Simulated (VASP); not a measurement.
Write the native input for VASP 6.6.1 that does the following.

```yaml
Task: single point
Functional: r2SCAN
Potentials_or_basis: VASP PAW PBE potentials, release 64 (Sb, P)
Cutoff: 520 eV
k_mesh: 6 × 6 × 6
Occupations: gaussian, width 0.1 eV
Spin: no spin polarisation
Dipole_correction: no
Further_INCAR_settings: ALGO = Normal; EDIFF = 1e-06; NBANDS = 12
```

Crystal: SbP.

```
Sb P
1.0
     3.57201    0.00000    0.00000
     0.00000    3.57201    0.00000
     0.00000    0.00000    3.24871
Sb P
1 1
Direct
  0.50000 0.50000 0.50000
  0.00000 0.00000 0.00000
```

The input as run:

POSCAR

```
SbP
1.0
    3.5720095573      0.0000000000      0.0000000000
    0.0000000000      3.5720095573      0.0000000000
    0.0000000000      0.0000000000      3.2487108751
Sb P
1 1
Direct
    0.5000000000      0.5000000000      0.5000000000
    0.0000000000      0.0000000000      0.0000000000
```

INCAR.step1

```
SYSTEM = SbP
ALGO = Normal
EDIFF = 1E-4
ENCUT = 520
GGA = PE
ISMEAR = 0
LASPH = .TRUE.
LCHARG = .FALSE.
LREAL = .FALSE.
LWAVE = .TRUE.
NBANDS = 12
NELM = 100
PREC = Accurate
SIGMA = 0.1
```

INCAR.step2

```
SYSTEM = SbP
ALGO = Normal
EDIFF = 1E-6
ENCUT = 520
ISIF = 2
ISMEAR = 0
ISTART = 1
LASPH = .TRUE.
LCHARG = .FALSE.
LMIXTAU = .TRUE.
LREAL = .FALSE.
LWAVE = .FALSE.
METAGGA = R2SCAN
NBANDS = 12
NELM = 100
PREC = Accurate
SIGMA = 0.1
```

KPOINTS

```
k-points
0
G
  6 6 6
  0 0 0
```

Potentials or basis: VASP PAW PBE potentials, release 64 (Sb, P).

The run is started by

```console
$ cat potpaw_PBE.64/Sb/POTCAR potpaw_PBE.64/P/POTCAR > POTCAR
$ cp INCAR.step1 INCAR
$ mpirun -np 1 vasp_std > vasp.out
$ cp INCAR.step2 INCAR
$ mpirun -np 1 vasp_std > vasp.out
```

Results of the run:

* Pressure: -0.5 GPa
* Band gap on the k mesh: zero (bands 5 and 6 overlap by 4.72 eV)

Caveat: the PAW data sets were made with another functional, which shifts forces and pressure a little; spin-orbit coupling is left out, which moves the levels of the heavy elements.

Run time: 90 s on 1 thread of Intel Xeon 8259CL, on a shared host, peak memory 0.17 GiB.
